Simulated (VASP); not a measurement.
SmS:

```
CELL_PARAMETERS angstrom
0.00000 3.29967 3.29967
3.29967 0.00000 3.29967
3.29967 3.29967 0.00000
ATOMIC_POSITIONS crystal
Sm 0.00000 0.00000 0.00000
S 0.25000 0.25000 0.25000
```

Base run:

| Item | Value |
| --- | --- |
| Program | VASP 6.6.1 |
| Functional | PBE |
| Potentials or basis | VASP PAW PBE potentials, release 64 (Sm, S) |
| Cutoff | 600 eV |
| k mesh | 5 × 5 × 5 |
| Occupations | gaussian, width 0.05 eV |
| Spin | collinear spin |
| Starting moments | [4.3, -0.04] μB |
| Hubbard terms | Sm f U = 6.0 eV |

Its results: band gap on the k mesh zero (filled and empty bands overlap); pressure -0.1 GPa; net moment 5.99 μB per cell; site moments Sm +5.67; S -0.06 μB.

The run is repeated on the same cell with these changes: moments at the start from [4.3, -0.04] to [6.41, -0.06]. What comes out?

Band gap on the k mesh zero (filled and empty bands overlap); pressure -0.7 GPa; net moment 5.99 μB per cell; site moments Sm +5.64; S -0.07 μB.

Caveats: the magnetic or orbital state may not be the lowest; spin-orbit coupling is left out, which moves the levels of the heavy elements.

Cost: of two timed runs behind this (PBE+U single point; inputs of 2 atoms), the shorter needed 86 s of wall time and the longer 3.4 min, on one MPI rank of Intel Xeon (Emerald Rapids) or Intel Xeon 8481C. Launch command: `mpirun -np 1 vasp_std > vasp.out`. The hosts were shared with other jobs, which can slow a run.
